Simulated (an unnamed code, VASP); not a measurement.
Al16Si: VASP beside the unnamed code

The input INCAR:

```
PREC = Accurate
ENCUT = 400
EDIFF = 1E-6
ISMEAR = 1
SIGMA = 0.1
LREAL = F
LASPH = T
NELM = 120
ALGO = Normal
ISIF = 2
LWAVE = F
LCHARG = F
NBANDS = 40
GGA_COMPAT = F
```

The input KPOINTS:

```
regular mesh
0
Gamma
  3 3 3
```

The input POSCAR:

```
Al16Si
1.0
   -4.0389296000      4.0389296000      4.0389296000
    4.0389296000     -4.0389296000      4.0389296000
    4.0389296000      4.0389296000     -4.0389296000
Al Si
16 1
Direct
    0.0073050800     -0.0044530300      0.0152486100
   -0.0020973500      0.2027372000      0.7177242700
    0.0079108000      0.4982174900      0.5171399000
   -0.0023876700      0.7865677400      0.3019756900
    0.2302348300     -0.0217731000      0.7583109200
    0.2621100500      0.2768570100      0.4915208300
    0.1816292400      0.4742092000      0.2119138200
    0.3115597100      0.7796804500      0.0368009600
    0.4951768700      0.0536474600      0.5326611000
    0.4848824000      0.2580735700      0.2344382200
    0.4949506500      0.4689481300     -0.0514874600
    0.4855691900      0.7566748400      0.7322445800
    0.7787783700      0.0358530000      0.2490495700
    0.7135889100      0.2189323600      0.0008896900
    0.8746303400      0.5001608500      0.8818449500
    0.6185713000      0.7561339300      0.3698723100
    0.7459608300      0.6263564700      0.6244492900
```

Input for the unnamed code:

```yaml
crystal:
  lattice:
    - [-4.0389296, 4.0389296, 4.0389296]
    - [4.0389296, -4.0389296, 4.0389296]
    - [4.0389296, 4.0389296, -4.0389296]
  atoms:
    - { symbol: Al, position: [0.00730508, -0.00445303, 0.01524861] }
    - { symbol: Al, position: [-0.00209735, 0.2027372, 0.71772427] }
    - { symbol: Al, position: [0.0079108, 0.49821749, 0.5171399] }
    - { symbol: Al, position: [-0.00238767, 0.78656774, 0.30197569] }
    - { symbol: Al, position: [0.23023483, -0.0217731, 0.75831092] }
    - { symbol: Al, position: [0.26211005, 0.27685701, 0.49152083] }
    - { symbol: Al, position: [0.18162924, 0.4742092, 0.21191382] }
    - { symbol: Al, position: [0.31155971, 0.77968045, 0.03680096] }
    - { symbol: Al, position: [0.49517687, 0.05364746, 0.5326611] }
    - { symbol: Al, position: [0.4848824, 0.25807357, 0.23443822] }
    - { symbol: Al, position: [0.49495065, 0.46894813, -0.05148746] }
    - { symbol: Al, position: [0.48556919, 0.75667484, 0.73224458] }
    - { symbol: Al, position: [0.77877837, 0.035853, 0.24904957] }
    - { symbol: Al, position: [0.71358891, 0.21893236, 0.00088969] }
    - { symbol: Al, position: [0.87463034, 0.50016085, 0.88184495] }
    - { symbol: Al, position: [0.6185713, 0.75613393, 0.36987231] }
    - { symbol: Si, position: [0.74596083, 0.62635647, 0.62444929] }
basis:
  ecutwfc: 420
  xc_grid: 2
hamiltonian:
  xc: lda
  pseudopotentials: { kind: paw, paw: { folder: soft_1 } }
kpoints:
  mp_grid: { grid: [3, 3, 3] }
scf:
  occupations: { method: methfessel_paxton, width: 0.1 }
  max_iter: 160
output:
  forces: true
  eigenvalues: true
checkpoint:
  write: "../q0.top.lda.run"
  compress: false
  write_wavefunctions: false
  write_every: 100000
```

Alike in both runs: task single point; functional LDA; k mesh 3 × 3 × 3; occupations methfessel-paxton of order 1, width 0.1 eV; no spin polarisation.

|  | VASP | unnamed code |
| --- | --- | --- |
| version | VASP 6.6.1 | unnamed code |
| potentials or method | VASP PAW LDA potentials, release 64 (Al, Si) | plane-wave PAW DFT |
| plane-wave cutoff (eV) | 400 | 420 |
| valence electrons in the cell | 52 | 52 |

|  | VASP | unnamed code | unnamed code less VASP |
| --- | --- | --- | --- |
| rms of the force components (eV/Å) | 0.016 | 0.016 | +0.0003 |

The unnamed code warns that its potentials were made for another functional, while VASP's fit it. LDA's correlation is that of Perdew and Zunger in VASP and of Perdew and Wang (1992) in the unnamed code. Atom by atom the forces differ by 0.001 eV/Å (rms over components).

The k mesh is coarse, so the values compare programs but aren't converged.

How long it took:

- unnamed code: 1.8 s of wall time on 8 threads of an Intel Xeon Platinum 8375C (Ice Lake), started by `dft run input.yaml --threads 8 --pin off --max-ram 19783MiB --backend cpu --events-out ev --progress --plain --runs-dir out`.

Each time is that of a single run on a host shared with other jobs, which can slow it. A run may also have computed things that aren't shown. The unnamed code was a development build. These times show the scale of the cost.
